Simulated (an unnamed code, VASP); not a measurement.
## One calculation of AlRh2, two programs

INCAR

```
ALGO = Normal
EDIFF = 1E-7
EDIFFG = -0.04
ENCUT = 500
GGA = PE
GGA_COMPAT = F
IBRION = 2
ISIF = 3
ISMEAR = 0
LASPH = T
LCHARG = F
LREAL = F
LWAVE = F
NELM = 120
NELMIN = 4
NSW = 90
PREC = Accurate
SIGMA = 0.1
```

Contents of KPOINTS:

```
k-points
0
Gamma
  6 6 6
```

File POSCAR:

```
AlRh2
1.0
    3.9547011182      0.0000000000      0.0000000000
   -1.9773505592      3.4248716328      0.0000000000
    0.0000000000      0.0000000000      2.7815951896
Al Rh
1 2
Direct
    0.0000000000      0.0000000000      0.0000000000
    0.3333333333      0.6666666667      0.5000000000
    0.6666666667      0.3333333333      0.5000000000
```

Input for the unnamed code:

```yaml
crystal:
  lattice:
    - [3.9547011182, 0.0, 0.0]
    - [-1.9773505592, 3.4248716328, 0.0]
    - [0.0, 0.0, 2.7815951896]
  atoms:
    - { symbol: Al, position: [0.0, 0.0, 0.0] }
    - { symbol: Rh, position: [0.3333333333, 0.6666666667, 0.5] }
    - { symbol: Rh, position: [0.6666666667, 0.3333333333, 0.5] }
basis:
  ecutwfc: 420
kpoints:
  mp_grid: { grid: [6, 6, 6] }
hamiltonian:
  xc: pbe
scf:
  occupations: { method: gaussian, width: 0.1 }
  lower_state_search: "off"
output:
  forces: true
  stress: true
  eigenvalues: true
relax:
  adjacent_minimum: "off"
  f_tol: 0.04
  max_steps: 70
  cell: { stress_tol: 0.4 }
```

Alike in both runs: task relaxation of cell and atoms; functional PBE; k mesh 6 × 6 × 6; occupations gaussian, width 0.1 eV; no spin polarisation.

|  | VASP | unnamed code |
| --- | --- | --- |
| version | VASP 6.6.1 | unnamed code |
| potentials or method | VASP PAW PBE potentials, release 64 (Al, Rh_pv), cutoff 500 eV | scalar-relativistic, plane waves, PAW |
| valence electrons in the cell | 33 | 37 |

|  | VASP | unnamed code | unnamed code less VASP |
| --- | --- | --- | --- |
| gap on the k mesh at the Fermi level, each at its own relaxed structure (eV) | none | none | - |
| relaxed volume (Å³/atom) | 14.63 | 14.66 | +0.027 |
| relaxed cell length with the largest relative difference (Å) | 4.291 | 4.295 | +0.0040 |

A gap of «none» marks a metal or a gap that the smearing closes. VASP's potentials hold 33 valence electrons a cell and the unnamed code's 37, so a difference there can come from the potentials and not from the codes.

The k mesh is coarse, so the values compare programs but aren't converged. Noted on VASP's run: the volume moved by over 15 %.

How long it took:

- unnamed code: 6.5 s of wall time on 1 thread of an Intel Xeon 6975P-C (Granite Rapids), started by `dft run input.yaml --threads 1 --pin off --max-ram 2560MiB --backend cpu --events-out ev --progress --plain --runs-dir out`.

Each time is that of a single run on a shared host, so it is rough. The unnamed code's time covers its whole relaxation, of 8 steps. The unnamed code was a development build.
